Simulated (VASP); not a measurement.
The system is BaSr2S3.

```xyz
6
Lattice="3.7194 0.0000 0.0000 0.0000 3.7194 0.0000 0.0000 0.0000 11.4002" Properties=species:S:1:pos:R:3 pbc="T T T"
Ba    0.0000    0.0000    0.0000
Sr    0.0000    0.0000    3.8678
Sr    0.0000    0.0000    7.5324
S     1.8597    1.8597    2.0717
S     1.8597    1.8597    5.7001
S     1.8597    1.8597    9.3285
```

The cell was generated, and may not be a known phase.

* Program: VASP 6.6.1
* Task: relaxation of cell and atoms
* Functional: PBE
* Potentials or basis: VASP PAW PBE potentials, release 64 (Ba_sv, Sr_sv, S)
* Cutoff: 500 eV
* k mesh: 3 × 3 × 1
* Occupations: gaussian, width 0.15 eV
* Spin: no spin polarisation

At the start: pressure -0.1 GPa; volume 26.29 Å³/atom.

Question: Where does the relaxation end?

Answer: Over 7 steps the energy falls by 7.6 meV/atom and the volume is 26.26 Å³/atom (-0.1 %); space group P4/mmm (No. 123, to 0.1 Å) before and after.

The path:
| step | energy change (eV) | largest force (eV/Å) | pressure (GPa) | volume (Å³) |
| --- | --- | --- | --- | --- |
| 1 | 0.0000 | 0.3742 | -0.09 | 157.71 |
| 2 | -0.0278 | 0.2821 | 0.03 | 157.36 |
| 3 | -0.0284 | 0.2650 | 0.05 | 157.29 |
| 4 | -0.0377 | 0.1653 | 0.02 | 157.41 |
| 5 | -0.0447 | 0.0853 | -0.02 | 157.62 |
| 6 | -0.0447 | 0.0847 | -0.02 | 157.64 |
| 7 | -0.0454 | 0.0269 | 0.01 | 157.54 |

Final structure:
```
Ba Sr S
1.0
     3.74201    0.00000    0.00000
     0.00000    3.74201    0.00000
     0.00000    0.00000   11.25090
Ba Sr S
1 2 3
Direct
  0.00000 0.00000 0.00000
  0.00000 0.00000 0.33698
  0.00000 0.00000 0.66302
  0.50000 0.50000 0.17537
  0.50000 0.50000 0.50000
  0.50000 0.50000 0.82463
```

Caveat: the k points lie up to 0.56 Å⁻¹ apart in the final cell.

Time and hardware: the PBE cell relaxation behind this (6 atoms in its input) took 2.8 min (wall time) on one MPI rank of Intel Xeon (Emerald Rapids). Launch command: `mpirun -np 1 vasp_std > vasp.out`. The host was shared, so the time is rough.
